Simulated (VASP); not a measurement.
Here is a VASP 6.6.1 calculation.

The input INCAR:

```
PREC     = Accurate       # precision mode
ENCUT    = 410            # plane-wave cutoff, eV
EDIFF    = 1E-6           # SCF threshold, eV
ISMEAR   = 0              # smearing method
SIGMA    = 0.04           # smearing width, eV
LREAL    = False          # projectors in reciprocal space
LASPH    = True           # aspherical terms in the spheres
NELM     = 120            # most SCF steps
ALGO     = Normal         # electronic algorithm
ISIF     = 2              # what is computed and relaxed
LWAVE    = False          # write WAVECAR
LCHARG   = False          # write CHGCAR
LDIPOL   = True         
IDIPOL   = 3            
DIPOL    = 0.5 0.5 0.631
GGA      = PE             # functional
IVDW     = 12             # dispersion correction
NBANDS   = 21             # bands
GGA_COMPAT= False        
NELMDL   = -8
```

The input KPOINTS:

```
regular mesh
0
Gamma
  12 12 1
```

File POSCAR:

```
Ge
1.0
    4.0211921381      0.0000000000      0.0000000000
   -2.0105960691      3.4824545451      0.0000000000
    0.0000000000      0.0000000000     21.6600000000
Ge
2
Direct
    0.0000000000      0.0000000000      0.6136351574
    0.6666666667      0.3333333333      0.6475663460
```

Potentials or basis: VASP PAW PBE potentials, release 64 (Ge_d).

Command:

```bash
$ cat potpaw_PBE.64/Ge_d/POTCAR > POTCAR
$ mpirun -np 1 vasp_std > vasp.out
```

(1) Predict the largest force.

(2) Estimate the dispersion energy per atom.

(3) Estimate the band gap on the k mesh.

## Answers

(1) 0.201 eV/Å.

(2) -0.154 eV.

(3) zero (filled and empty bands touch).

Timing: the PBE+D3(BJ) single point behind this (2 atoms in its input) took 2.7 min on one MPI rank of Intel Xeon 8481C. The host was shared with other jobs.
